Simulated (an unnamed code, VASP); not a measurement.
**Two plane-wave programs on Cu**

```
CELL_PARAMETERS angstrom
0.00000 1.78500 1.78500
1.78500 0.00000 1.78500
1.78500 1.78500 0.00000
ATOMIC_POSITIONS crystal
Cu 0.00000 0.00000 0.00000
```

Alike in both runs: task single point; functional LDA; k mesh 8 × 8 × 8; occupations gaussian, width 0.1 eV; no spin polarisation.

|  | VASP | unnamed code |
| --- | --- | --- |
| version | VASP 6.6.1 | unnamed code |
| potentials or method | VASP PAW LDA potentials, release 64 (Cu), cutoff 600 eV | scalar-relativistic, plane waves, PAW |
| valence electrons in the cell | 11 | 19 |

|  | VASP | unnamed code | unnamed code less VASP |
| --- | --- | --- | --- |
| gap on the k mesh at the Fermi level (eV) | none | none | - |
| pressure (GPa) | -5.6 | -6.5 | -0.90 |

LDA's correlation is that of Perdew and Zunger in VASP and of Perdew and Wang (1992) in the unnamed code. A gap of «none» marks a metal or a gap that the smearing closes. VASP's potentials hold 11 valence electrons a cell and the unnamed code's 19, so a difference there can come from the potentials and not from the codes.

The k mesh is coarse, so the values compare programs but aren't converged.

Run times:

|  | VASP | unnamed code |
| --- | --- | --- |
| wall time | not given | 0.33 s |
| run on | 1 core | 2 threads |
| processor | Intel Xeon 6975P-C (Granite Rapids) | AMD EPYC 7R13 (Zen 3) |
| launch command | `mpirun -np 1 vasp_std > vasp.out` | `dft run input.yaml --threads 2 --pin off --max-ram 22528MiB --backend cpu --events-out ev --progress --plain --runs-dir out` |

Each time is that of a single run on a shared host, so it is rough. A run may also have computed things that aren't shown. The unnamed code was a development build.
